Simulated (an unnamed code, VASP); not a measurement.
# Two plane-wave programs on InP

```
CELL_PARAMETERS angstrom
0.01457 2.92094 2.92094
2.92094 0.01457 2.92094
2.92094 2.92094 0.01457
ATOMIC_POSITIONS crystal
In 0.99958 0.99958 0.99958
P 0.75042 0.75042 0.75042
```

Change from the starting cell: equal xy, yz and zx engineering shears of +0.5 %, PAW files.

Alike in both runs: functional LDA; k mesh 8 × 8 × 8; no spin polarisation.

The unnamed code relaxed the structure, and its values are those at the end. VASP's run is a single point on that final structure, the one shown.

```csv
,VASP,unnamed code
version,VASP 6.6.1,unnamed code
potentials or method,"VASP PAW LDA potentials, release 64 (In_d, P)","PAW with the unnamed code's default frozen-core files, scalar-relativistic"
plane-wave cutoff (eV),500,420
occupations,"gaussian, width 0.01 eV",fixed
valence electrons in the cell,18,18
```

```tsv
	VASP	unnamed code	unnamed code less VASP
gap on the k mesh at the Fermi level (eV)	0.59	0.56	-0.028
pressure (GPa)	0.0	0.0	-0.02
```

LDA's correlation is that of Perdew and Zunger in VASP and of Perdew and Wang (1992) in the unnamed code.

Cost of the runs:

- unnamed code: 10 s of wall time on 1 thread of an Arm Neoverse V2, started by `dft run input.yaml --threads 1 --pin off --max-ram 3072MiB --backend cpu --events-out ev --progress --plain --runs-dir out`.

Each time is that of a single run on a host shared with other jobs, which can slow it. The unnamed code's time covers its whole relaxation, of 2 steps. The unnamed code was a development build. These times show the scale of the cost.
